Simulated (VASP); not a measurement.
MgNi3C, 5 atoms in the cell. Symmetry: Pm-3m, No. 221, cubic system. The conventional cell has a = 3.809 Å, b = 3.809 Å, c = 3.809 Å, α = 90.00°, β = 90.00°, γ = 90.00°. Mg (site symmetry m-3m) has 12 Ni at 2.69 Å and 8 C at 3.30 Å within 3.6 Å. Ni (site symmetry 4/mmm) has 2 C at 1.90 Å within 2.5 Å. C (site symmetry m-3m) has 6 Ni at 1.90 Å within 2.5 Å. 

* Program: VASP 6.6.1
* Task: relaxation of cell and atoms
* Functional: BLYP
* Dispersion: D3(BJ)
* Potentials or basis: VASP PAW PBE potentials, release 64 (Mg, Ni, C)
* Cutoff: 600 eV
* k mesh: 6 × 6 × 6
* Occupations: fermi-dirac, width 0.1 eV
* Spin: collinear spin, ferromagnetic start
* Starting moments: [0.0, 1.5, 1.5, 1.5, 0.0] μB
* Dipole correction: no
* Further INCAR settings: ALGO = Normal; EDIFF = 1e-07; IBRION = 2; EDIFFG = -0.01; NSW = 80; ISIF = 3

Potentials or basis: VASP PAW PBE potentials, release 64 (Mg, Ni, C).

Run with:

```sh
$ cat potpaw_PBE.64/Mg/POTCAR potpaw_PBE.64/Ni/POTCAR potpaw_PBE.64/C/POTCAR > POTCAR
$ mpirun -np 1 vasp_std > vasp.out
```

Hardware: 1 thread of Intel Xeon 8259CL, on a shared host.

Task: Estimate the wall time of this run.

Result: Wall time 7.7 min on 1 thread of Intel Xeon 8259CL (shared host), peak memory 0.21 GiB. Counts: scf iterations 38, k points 20, ion steps 3.
